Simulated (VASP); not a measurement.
# Ta3RhN4 (P4/mmm) in VASP: a series of runs

The runs below take Ta3RhN4 through relaxation of cell and atoms, with PBE.

All numbers are computed with VASP 6.6.1; they aren't measurements. Logs are shortened: lines on timing, memory, paths and dates and some standing lists are left out, and cuts for length are marked.

### 1 The cell of the first run

It takes space group P4/mmm (No. 123, tetragonal). The conventional cell has a = 2.997 Å, b = 2.997 Å, c = 9.987 Å, α = 90.00°, β = 90.00°, γ = 90.00°. Within 2.7 Å of Ta (site symmetry 4mm) lie 5 N at 2.06 to 2.25 Å. Within 2.8 Å of Ta (site symmetry 4/mmm) lie 6 N at 2.12 to 2.17 Å. Rh (site symmetry 4/mmm) has 6 N at 2.12 to 2.83 Å and 8 Ta at 2.96 Å and 4 Rh at 3.00 Å within 3.0 Å. Within 3.1 Å of N (site symmetry 4mm) lie 5 Ta at 2.17 to 2.25 Å and 1 Rh at 2.83 Å and 8 N at 3.00 to 3.03 Å. N (site symmetry 4/mmm) has 2 Ta at 2.06 Å and 4 Rh at 2.12 Å within 2.7 Å. N (site symmetry 4/mmm) has 4 Ta at 2.12 Å within 2.8 Å.

The cell was generated, and may not be a known phase.

### 2 Relaxation of cell and atoms, PBE

Contents of INCAR:

```
ALGO = Normal
EDIFF = 1E-6
EDIFFG = -0.01
ENCUT = 600
GGA = PE
IBRION = 2
ISIF = 3
ISMEAR = 0
LASPH = T
LCHARG = F
LREAL = F
LWAVE = F
NELM = 60
NSW = 100
PREC = Accurate
SIGMA = 0.1
```

Contents of KPOINTS:

```
k-points
0
Gamma
  10 10 4
```

Contents of POSCAR:

```
Ta3RhN4
1.0
    2.9968381316      0.0000000000      0.0000000000
    0.0000000000      2.9968381316      0.0000000000
    0.0000000000      0.0000000000      9.9868341380
Ta Rh N
3 1 4
Direct
    0.5000000000      0.5000000000      0.7937321119
    0.0000000000      0.0000000000      0.5000000000
    0.5000000000      0.5000000000      0.2062678881
    0.0000000000      0.0000000000      0.0000000000
    0.0000000000      0.0000000000      0.2829799918
    0.5000000000      0.5000000000      0.0000000000
    0.0000000000      0.0000000000      0.7170200082
    0.5000000000      0.5000000000      0.5000000000
```

Potentials or basis: VASP PAW PBE potentials, release 64 (Ta_pv, Rh_pv, N).

Run with:

```console
$ cat potpaw_PBE.64/Ta_pv/POTCAR potpaw_PBE.64/Rh_pv/POTCAR potpaw_PBE.64/N/POTCAR > POTCAR
$ mpirun -np 1 vasp_std > vasp.out
```

OUTCAR:

```text
EDIFF = 1E-6
   EDIFFG = -0.01
   ENCUT = 600
   GGA = PE
   IBRION = 2
   ISIF = 3
   ISMEAR = 0
   LASPH = T
   LREAL = F
   NELM = 60
   NSW = 100
   PREC = Accurate

 ion  position               nearest neighbor table
   1  0.500  0.500  0.794-   6 2.06   7 2.25   7 2.25   7 2.25   7 2.25   4 2.96   4 2.96   4 2.96
                             4 2.96
   2  0.000  0.000  0.500-   8 2.12   8 2.12   8 2.12   8 2.12   5 2.17   7 2.17
   3  0.500  0.500  0.206-   6 2.06   5 2.25   5 2.25   5 2.25   5 2.25   4 2.96   4 2.96   4 2.96
                             4 2.96
   4  0.000  0.000  0.000-   6 2.12   6 2.12   6 2.12   6 2.12   3 2.96   3 2.96   1 2.96   3 2.96
                             1 2.96   1 2.96   3 2.96   1 2.96
   5  0.000  0.000  0.283-   2 2.17   3 2.25   3 2.25   3 2.25   3 2.25
   6  0.500  0.500  0.000-   1 2.06   3 2.06   4 2.12   4 2.12   4 2.12   4 2.12
   7  0.000  0.000  0.717-   2 2.17   1 2.25   1 2.25   1 2.25   1 2.25
   8  0.500  0.500  0.500-   2 2.12   2 2.12   2 2.12   2 2.12

  LATTYP: Found a simple tetragonal cell.
 ALAT       =     2.9968381316
 C/A-ratio  =     3.3324569761

  Lattice vectors:

 A1 = (   2.9968381316,   0.0000000000,   0.0000000000)
 A2 = (   0.0000000000,   2.9968381316,   0.0000000000)
 A3 = (   0.0000000000,   0.0000000000,   9.9868341380)

Analysis of symmetry for initial positions (statically):
=====================================================================
 Subroutine PRICEL returns:
 Original cell was already a primitive cell.

 Routine SETGRP: Setting up the symmetry group for a
 simple tetragonal supercell.

 Subroutine GETGRP returns: Found 16 space group operations
 (whereof 16 operations were pure point group operations)
 out of a pool of 16 trial point group operations.

The static configuration has the point symmetry D_4h.

Analysis of symmetry for dynamics (positions and initial velocities):
=====================================================================
 Subroutine PRICEL returns:
 Original cell was already a primitive cell.

 Routine SETGRP: Setting up the symmetry group for a
 simple tetragonal supercell.

 Subroutine GETGRP returns: Found 16 space group operations
 (whereof 16 operations were pure point group operations)
 out of a pool of 16 trial point group operations.

The dynamic configuration has the point symmetry D_4h.

 Subroutine INISYM returns: Found 16 space group operations
 (whereof 16 operations are pure point group operations),
 and found     1 'primitive' translations

----------------------------------------------------------------------------------------

                                     Primitive cell

  volume of cell :      89.6921

  direct lattice vectors                    reciprocal lattice vectors
     2.996838132  0.000000000  0.000000000     0.333685023  0.000000000  0.000000000
     0.000000000  2.996838132  0.000000000     0.000000000  0.333685023  0.000000000
     0.000000000  0.000000000  9.986834138     0.000000000  0.000000000  0.100131832

  length of vectors
     2.996838132  2.996838132  9.986834138     0.333685023  0.333685023  0.100131832

  position of ions in fractional coordinates (direct lattice)
     0.500000000  0.500000000  0.793732112
     0.000000000  0.000000000  0.500000000
     0.500000000  0.500000000  0.206267888
     0.000000000  0.000000000  0.000000000
     0.000000000  0.000000000  0.282979992
     0.500000000  0.500000000  0.000000000
     0.000000000  0.000000000  0.717020008
     0.500000000  0.500000000  0.500000000

  ion indices of the primitive-cell ions
   primitive index   ion index
                 1           1
                 2           2
                 3           3
                 4           4
                 5           5
                 6           6
                 7           7
                 8           8

----------------------------------------------------------------------------------------

 KPOINTS: k-points

Automatic generation of k-mesh.
 Grid dimensions read from file:
 generate k-points for:   10   10    4

 Generating k-lattice:

  Cartesian coordinates                     Fractional coordinates (reciprocal lattice)
     0.033368502  0.000000000  0.000000000     0.100000000  0.000000000  0.000000000
     0.000000000  0.033368502  0.000000000     0.000000000  0.100000000  0.000000000
     0.000000000  0.000000000  0.025032958     0.000000000  0.000000000  0.250000000

  Length of vectors
     0.033368502  0.033368502  0.025032958

  Shift w.r.t. Gamma in fractional coordinates (k-lattice)
     0.000000000  0.000000000  0.000000000

 Subroutine IBZKPT returns following result:
 ===========================================

 Found     63 irreducible k-points:

 Following reciprocal coordinates:
            Coordinates               Weight
  0.000000  0.000000  0.000000      1.000000
  0.100000  0.000000  0.000000      4.000000
  0.200000  0.000000  0.000000      4.000000
  0.300000  0.000000  0.000000      4.000000
  0.400000  0.000000  0.000000      4.000000
  0.500000  0.000000  0.000000      2.000000
[... 16 lines left out ...]
  0.100000  0.000000  0.250000      8.000000
  0.200000  0.000000  0.250000      8.000000
 [... further k-points ...]
   k-points           NKPTS =     63   k-points in BZ     NKDIM =     63   number of bands    NBANDS=     40
   number of dos      NEDOS =    301   number of ions     NIONS =      8
   total plane-waves  NPLWV =  46080
   dimension x,y,z NGX =    24 NGY =   24 NGZ =   80
   dimension x,y,z NGXF=    48 NGYF=   48 NGZF=  160
   ions per type =               3   1   4
   NGX,Y,Z   is equivalent  to a cutoff of  13.31, 13.31, 13.32 a.u.
   NGXF,Y,Z  is equivalent  to a cutoff of  26.63, 26.63, 26.63 a.u.
 SYSTEM =  unknown system
   PREC   = accura    normal or accurate (medium, high low for compatibility)
   ISTART =      0    job   : 0-new  1-cont  2-samecut
   ICHARG =      2    charge: 1-file 2-atom 10-const
   ISPIN  =      1    spin polarized calculation?
   LNONCOLLINEAR =      F non collinear calculations
   LSORBIT =      F    spin-orbit coupling
   LASPH  =      T    aspherical Exc in radial PAW
   ENCUT  =  600.0 eV  44.10 Ry    6.64 a.u.   5.99  5.99 19.95*2*pi/ulx,y,z
   NELM   =     60;   NELMIN=  2; NELMDL= -5     # of ELM steps
   EDIFF  = 0.1E-05   stopping-criterion for ELM
   LREAL  =      F    real-space projection
   EDIFFG = -.1E-01   stopping-criterion for IOM
   NSW    =    100    number of steps for IOM
   IBRION =      2    ionic relax: 0-MD 1-quasi-New 2-CG
   NFREE  =      1    steps in history (QN), initial steepest desc. (CG)
   ISIF   =      3    stress and relaxation
   ISYM   =      2    0-nonsym 1-usesym 2-fastsym
   POTIM  = 0.5000    time-step for ionic-motion
   TEBEG  =    0.0;   TEEND  =   0.0 temperature during run
   PSTRESS=    0.0 pullay stress
   NELECT =      68.0000    total number of electrons
   NUPDOWN=      -1.0000    fix difference up-down
   EMIN   =  10.00;   EMAX   =-10.00  energy-range for DOS
   EFERMI =   0.00;   METHOD = LEGACY
   ISMEAR =     0;   SIGMA  =   0.10  broadening in eV -4-tet -1-fermi 0-gaus
   EFERMI_NEDOS =   21; number of points for ismear=-14 and -15
   IALGO  =     38    algorithm
   IMIX   =      4    mixing-type and parameters
     AMIX     =   0.40;   BMIX     =  1.00
     AMIX_MAG =   1.60;   BMIX_MAG =  1.00
  volume/ion in A,a.u.               =      11.21        75.66
  Fermi-wavevector in a.u.,A,eV,Ry     =   1.492770  2.820927 30.318723  2.228363
  Thomas-Fermi vector in A             =   2.605256
   LORBIT       =      0    0 simple, 1 ext, 2 COOP (PROOUT), +10 PAW based schemes
   GGA     = PE    functional components
   LHFCALC =     F    Hartree Fock is set to
   AEXX    =    0.0000 exact exchange contribution
   IVDW    =     0    specifies the selected vdW correction
   LEPSILON=     F    determine dielectric tensor
   LRPA    =     F    only Hartree local field effects (RPA)
 conjugate gradient relaxation of ions
 non-spin polarized calculation
 Gauss-broadening in eV      SIGMA  =   0.10
  energy-cutoff  :      600.00
  volume of cell :       89.69
 maximum number of plane-waves:      3056
 NGX is ok and might be reduce to    24

--------------------------------------- Ionic step        1  -------------------------------------------

 number of electron      67.9999986 magnetization

 Free energy of the ion-electron system (eV)
  ---------------------------------------------------
  ext. energy  EPLUGINS =         0.00000000
  ---------------------------------------------------
  free energy    TOTEN  =       -80.85989888 eV

  energy without entropy =      -80.83397376  energy(sigma->0) =      -80.84693632

------------------------ aborting loop because EDIFF is reached ----------------------------------------

  FORCE on cell =-STRESS in cart. coord.  units (eV):
  Direction    XX          YY          ZZ          XY          YZ          ZX
  --------------------------------------------------------------------------------------
  -------------------------------------------------------------------------------------
  Total       -0.2889345     -0.2889345      0.5669571      0.0000000     -0.0000000      0.0000000
  in kB       -5.1612580     -5.1612580     10.1275965      0.0000000     -0.0000000      0.0000000
  external PRESSURE =      -0.0649732 kB  Pullay stress =       0.0000000 kB
[... 153 lines left out ...]
  energy  without entropy=      -80.8397507955  energy(sigma->0) =      -80.85210629

--------------------------------------- Ionic step        5  -------------------------------------------

 number of electron      67.9999991 magnetization

 Free energy of the ion-electron system (eV)
  ---------------------------------------------------
  ext. energy  EPLUGINS =         0.00000000
  ---------------------------------------------------
  free energy    TOTEN  =       -80.86651397 eV

  energy without entropy =      -80.84183391  energy(sigma->0) =      -80.85417394

 E-fermi :   8.5536     XC(G=0): -13.0192

 val. band max:        8.5417366201   @ k =   0.3000   0.3000   0.5000
 cond. band min:       8.5554187288   @ k =   0.4000   0.1000   0.2500
 fundamental gap:      0.0136821087
 Fermi energy:         8.5535871187

 k-point     1 :       0.0000    0.0000    0.0000
  band No.  band energies     occupation
      1     -38.2158      2.00000
      2     -38.1956      2.00000
      3     -38.1956      2.00000
      4     -27.3002      2.00000
      5     -27.2120      2.00000
      6     -27.1257      2.00000
[... 1021 lines left out ...]
     39      10.3389      0.00000
     40      10.9204      0.00000

 [... further k-points ...]

------------------------ aborting loop because EDIFF is reached ----------------------------------------

  FORCE on cell =-STRESS in cart. coord.  units (eV):
  Direction    XX          YY          ZZ          XY          YZ          ZX
  --------------------------------------------------------------------------------------
  -------------------------------------------------------------------------------------
  Total       -0.0172525     -0.0172525      0.0287407      0.0000000     -0.0000000     -0.0000000
  in kB       -0.3074663     -0.3074663      0.5122030      0.0000000     -0.0000000     -0.0000000
  external PRESSURE =      -0.0342432 kB  Pullay stress =       0.0000000 kB
[... 23 lines left out ...]
  FREE ENERGIE OF THE ION-ELECTRON SYSTEM (eV)
  ---------------------------------------------------
  free  energy   TOTEN  =       -80.8665139662 eV

  energy  without entropy=      -80.8418339124  energy(sigma->0) =      -80.85417394

 reached required accuracy - stopping structural energy minimisation
```

Run time: 12 min. Hardware: 1 thread of Oxide Virtual Turin-like, shared host; peak memory 0.36 GiB.

Results:

```yaml
Free_energy: -80.8665 eV
Relaxed_volume: 11.24 Å³/atom
Relaxed_cell: a = 2.991 Å, b = 2.991 Å, c = 10.050 Å, α = 90.00°, β = 90.00°, γ = 90.00°
Space_group_after_relaxing_to_0.1_Å: P4/mmm (No. 123)
Energy_gained_by_relaxing: 0.8 meV/atom
Ionic_steps: 5
Pressure_after_relaxing: 0.0 GPa
Largest_force_after_relaxing: 0.006 eV/Å
Band_gap_on_the_k_mesh: zero (bands 34 and 35 overlap by 3.09 eV)
```

Forces on the atoms (eV/Å):
```
Ta   0.000  0.000 -0.006
Ta   0.000  0.000  0.000
Ta   0.000  0.000  0.006
Rh   0.000  0.000  0.000
N    0.000  0.000 -0.002
N    0.000  0.000  0.000
N    0.000  0.000  0.002
N    0.000  0.000  0.000
```

The path:
| step | energy change (eV) | largest force (eV/Å) | pressure (GPa) | volume (Å³) |
| --- | --- | --- | --- | --- |
| 1 | 0.0000 | 0.2389 | -0.01 | 89.69 |
| 2 | -0.0056 | 0.0619 | 0.46 | 89.69 |
| 3 | -0.0061 | 0.0172 | 0.69 | 89.68 |
| 4 | -0.0046 | 0.0148 | -1.40 | 90.36 |
| 5 | -0.0066 | 0.0064 | 0.00 | 89.90 |

Final structure:
```cif
data_structure
_symmetry_space_group_name_H-M 'P 1'
_symmetry_Int_Tables_number 1
_cell_length_a 2.9909
_cell_length_b 2.9909
_cell_length_c 10.0498
_cell_angle_alpha 90.000
_cell_angle_beta 90.000
_cell_angle_gamma 90.000
_cell_volume 89.90
loop_
_atom_site_label
_atom_site_type_symbol
_atom_site_fract_x
_atom_site_fract_y
_atom_site_fract_z
_atom_site_occupancy
Ta1 Ta 0.50000 0.50000 0.79549 1
Ta2 Ta 0.00000 0.00000 0.50000 1
Ta3 Ta 0.50000 0.50000 0.20451 1
Rh1 Rh 0.00000 0.00000 0.00000 1
N1 N 0.00000 0.00000 0.28297 1
N2 N 0.50000 0.50000 0.00000 1
N3 N 0.00000 0.00000 0.71703 1
N4 N 0.50000 0.50000 0.50000 1
```

Caveat: spin-orbit coupling is left out, which moves the levels of the heavy elements.

### 3 Relaxation of cell and atoms, PBE, collinear spin, ferromagnetic start

This run uses another cell than the first one, of 10.62 Å³/atom.

Contents of INCAR:

```
PREC = Accurate
ENCUT = 600
EDIFF = 1E-6
ISMEAR = 0
SIGMA = 0.15
LREAL = False
LASPH = True
NELM = 150
ALGO = Normal
ISIF = 3
LWAVE = False
LCHARG = False
ISPIN = 2
MAGMOM = 0 0 0 1 0 0 0 0
LORBIT = 11
LMAXMIX = 4
GGA = PE
IBRION = 2
NSW = 36
EDIFFG = -0.08
```

Contents of KPOINTS:

```
regular mesh
0
Gamma
  4 4 2
```

Contents of POSCAR:

```
Ta3RhN4
1.0
    3.1095411200      0.0000000000      0.0000000000
    0.0000000000      3.1095411200      0.0000000000
    0.0000000000      0.0000000000      8.7888226000
Ta Rh N
3 1 4
Direct
    0.5000000000      0.5000000000      0.7504299900
    0.0000000000      0.0000000000      0.5000000000
    0.5000000000      0.5000000000      0.2495700100
    0.0000000000      0.0000000000      0.0000000000
    0.0000000000      0.0000000000      0.2530800100
    0.5000000000      0.5000000000      0.0000000000
    0.0000000000      0.0000000000      0.7469199900
    0.5000000000      0.5000000000      0.5000000000
```

Potentials or basis: VASP PAW PBE potentials, release 64 (Ta_pv, Rh_pv, N).

Run with:

```console
$ cat potpaw_PBE.64/Ta_pv/POTCAR potpaw_PBE.64/Rh_pv/POTCAR potpaw_PBE.64/N/POTCAR > POTCAR
$ mpirun -np 1 vasp_std > vasp.out
```

It took 28 min on 1 thread of Oxide Virtual Turin-like, shared host; peak memory 0.28 GiB.

The run converged. Its results:

```yaml
Free_energy: -80.7578 eV
Relaxed_volume: 11.24 Å³/atom
Relaxed_cell: a = 2.998 Å, b = 2.998 Å, c = 10.003 Å, α = 90.00°, β = 90.00°, γ = 90.00°
Space_group_after_relaxing_to_0.1_Å: P4/mmm (No. 123)
Energy_gained_by_relaxing: 110.6 meV/atom
Ionic_steps: 24
Pressure_after_relaxing: -0.2 GPa
Largest_force_after_relaxing: 0.048 eV/Å
Band_gap_on_the_k_mesh: zero (filled and empty bands overlap)
Net_moment: 0.00 μB per cell
Valence_electrons_inside_the_program's_atomic_spheres: Ta 8.82, 8.88 (each value once); Rh 13.95; N 3.70, 3.72, 3.75 (each value once)
```

Forces on the atoms (eV/Å):
```
Ta   0.000  0.000  0.041
Ta   0.000  0.000  0.000
Ta   0.000  0.000 -0.041
Rh   0.000  0.000  0.000
N    0.000  0.000  0.048
N    0.000  0.000  0.000
N    0.000  0.000 -0.048
N    0.000  0.000  0.000
```

Stress tensor (GPa, compression positive):
```
-0.06  0.00  0.00
 0.00 -0.06  0.00
 0.00  0.00 -0.37
```

Step by step:
| step | energy change (eV) | largest force (eV/Å) | pressure (GPa) | volume (Å³) |
| --- | --- | --- | --- | --- |
| 1 | 0.0000 | 1.0452 | 3.79 | 84.98 |
| 2 | -0.0765 | 0.6903 | -7.26 | 88.11 |
| 3 | -0.0860 | 0.7745 | -4.70 | 87.31 |
| 4 | -0.1590 | 0.3303 | -0.23 | 86.20 |
| 5 | -0.1602 | 0.3950 | 0.47 | 86.05 |
| 6 | -0.1764 | 0.4072 | 0.31 | 86.18 |
| 7 | -0.2037 | 0.2481 | 0.22 | 86.57 |
| 8 | -0.2220 | 0.2359 | -0.16 | 86.81 |
| 9 | -0.2678 | 0.1858 | -0.98 | 87.51 |
| 10 | -0.5033 | 0.4557 | -1.77 | 88.84 |
| 11 | -0.6743 | 1.5549 | -2.06 | 91.22 |
| 12 | -0.7586 | 0.3017 | -2.16 | 89.90 |
| 13 | -0.8117 | 0.7028 | -2.31 | 90.57 |
| 14 | -0.8160 | 0.4577 | -2.36 | 90.42 |
| 15 | -0.8262 | 0.6109 | -1.99 | 90.41 |
| 16 | -0.8282 | 0.7239 | -1.73 | 90.41 |
| 17 | -0.8390 | 0.6611 | -1.39 | 90.28 |
| 18 | -0.8633 | 0.4737 | -0.34 | 89.88 |
| 19 | -0.8743 | 0.2578 | 2.12 | 89.08 |
| 20 | -0.8765 | 0.2029 | 1.35 | 89.32 |
| 21 | -0.8793 | 0.1755 | 0.65 | 89.53 |
| 22 | -0.8814 | 0.2293 | -0.77 | 89.98 |
| 23 | -0.8833 | 0.1692 | -0.60 | 89.96 |
| 24 | -0.8849 | 0.0481 | -0.16 | 89.92 |

Final structure:
```cif
data_structure
_symmetry_space_group_name_H-M 'P 1'
_symmetry_Int_Tables_number 1
_cell_length_a 2.9983
_cell_length_b 2.9983
_cell_length_c 10.0030
_cell_angle_alpha 90.000
_cell_angle_beta 90.000
_cell_angle_gamma 90.000
_cell_volume 89.92
loop_
_atom_site_label
_atom_site_type_symbol
_atom_site_fract_x
_atom_site_fract_y
_atom_site_fract_z
_atom_site_occupancy
Ta1 Ta 0.50000 0.50000 0.79364 1
Ta2 Ta 0.00000 0.00000 0.50000 1
Ta3 Ta 0.50000 0.50000 0.20636 1
Rh1 Rh 0.00000 0.00000 0.00000 1
N1 N 0.00000 0.00000 0.28278 1
N2 N 0.50000 0.50000 0.00000 1
N3 N 0.00000 0.00000 0.71722 1
N4 N 0.50000 0.50000 0.50000 1
```

Levels at points of the mesh, in eV from the Fermi level:
Spin up:
```csv
k point,band 32,band 33,band 34,band 35,band 36,band 37
"(0.00, 0.00, 0.00)",-2.39,-2.35,-2.30,-2.30,-2.18,1.24
"(0.50, 0.00, 0.00)",-0.88,-0.69,-0.29,1.63,1.86,2.07
"(0.50, 0.50, 0.00)",-0.54,-0.21,-0.21,-0.01,2.21,2.21
"(0.00, 0.00, 0.50)",-2.49,-2.32,-2.32,-2.18,-1.48,1.59
"(0.50, 0.00, 0.50)",-1.46,-0.79,0.85,1.46,1.68,1.95
"(0.50, 0.50, 0.50)",-0.54,-0.19,-0.19,0.09,2.20,2.20
```
Spin down:
```
           k point  band 30  band 31  band 32  band 33  band 34  band 35  band 36  band 37  band 38  band 39
(0.00, 0.00, 0.00)    -2.54    -2.54    -2.39    -2.35    -2.30    -2.30    -2.18     1.24     2.17     2.17
(0.50, 0.00, 0.00)    -1.94    -1.44    -0.88    -0.69    -0.29     1.63     1.86     2.07     2.23     2.74
(0.50, 0.50, 0.00)    -3.38    -1.64    -0.54    -0.21    -0.21    -0.01     2.21     2.21     2.76     2.93
(0.00, 0.00, 0.50)    -2.56    -2.56    -2.49    -2.32    -2.32    -2.18    -1.48     1.59     2.02     2.21
(0.50, 0.00, 0.50)    -1.90    -1.55    -1.46    -0.79     0.85     1.46     1.68     1.95     2.18     2.70
(0.50, 0.50, 0.50)    -3.60    -1.22    -0.54    -0.19    -0.19     0.09     2.20     2.20     2.94     2.94
```

Caveat: the k points lie up to 0.52 Å⁻¹ apart in the final cell, too coarse for converged energies and pressures of a metal; spin-orbit coupling is left out, which moves the levels of the heavy elements; the relaxation stopped at a loose force limit of 0.08 eV/Å, so its end isn't a converged minimum.

The gap in the log of VASP goes by the Fermi energy; the results here count the filled bands.